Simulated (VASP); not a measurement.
**Ti: single point with r2SCAN**

Ti:

```
Ti
1.0
    -1.64100    1.64100    1.64100
     1.64100   -1.64100    1.64100
     3.28200    3.28200    0.00000
Ti
2
Cartesian
  -0.0707 -0.0707 0.0000
  1.7117 1.7117 1.6410
```

This cell differs from its parent crystal: atoms displaced along a vibrational mode.

```json
{
  "Program": "VASP 6.6.1",
  "Task": "single point",
  "Functional": "r2SCAN",
  "Potentials or basis": "VASP PAW PBE potentials, release 64 (Ti_sv)",
  "Cutoff": "520 eV",
  "k mesh": "18 × 18 × 10",
  "Occupations": "gaussian, width 0.15 eV",
  "Spin": "no spin polarisation"
}
```

| Item | Value |
| --- | --- |
| Pressure | -1.4 GPa |
| Largest force | 0.422 eV/Å |
| Band gap on the k mesh | zero (bands 12 and 13 overlap by 1.24 eV) |

Forces in eV/Å, atoms in the order of the input:
```
Ti   0.298  0.298  0.000
Ti  -0.298 -0.298  0.000
```

Stress tensor (GPa, compression positive):
```
-1.84  1.95  0.00
 1.95 -1.84  0.00
 0.00  0.00 -0.54
```

Levels at points of the mesh, in eV from the Fermi level:
```tsv
k point	band 8	band 9	band 10	band 11	band 12	band 13	band 14	band 15	band 16	band 17
(0.00, 0.00, 0.00)	-33.71	-6.26	-2.58	-0.37	0.56	1.09	1.19	1.59	2.89	2.93
(0.50, 0.00, 0.00)	-33.78	-1.89	-1.89	-0.56	-0.56	0.03	0.03	2.71	2.71	3.34
(0.50, 0.50, 0.00)	-33.72	-2.51	-2.24	-2.19	-0.34	0.97	2.96	3.18	4.03	4.04
(0.00, 0.00, 0.50)	-33.74	-4.38	-4.27	-0.17	0.04	0.66	1.24	2.03	2.52	2.75
(0.50, 0.00, 0.50)	-33.72	-2.51	-2.51	-0.29	-0.29	0.96	0.96	2.89	2.89	3.24
(0.50, 0.50, 0.50)	-33.86	-1.72	-1.59	-1.41	-0.83	0.81	1.78	1.92	2.34	4.12
```

It took 42 min on 1 thread of Oxide Virtual Turin-like Processor, with other jobs on the host, peak memory 0.37 GiB.

Caveat: the cell differs from its parent crystal (atoms displaced along a vibrational mode); the PAW data sets were made with another functional, which shifts forces and pressure a little.
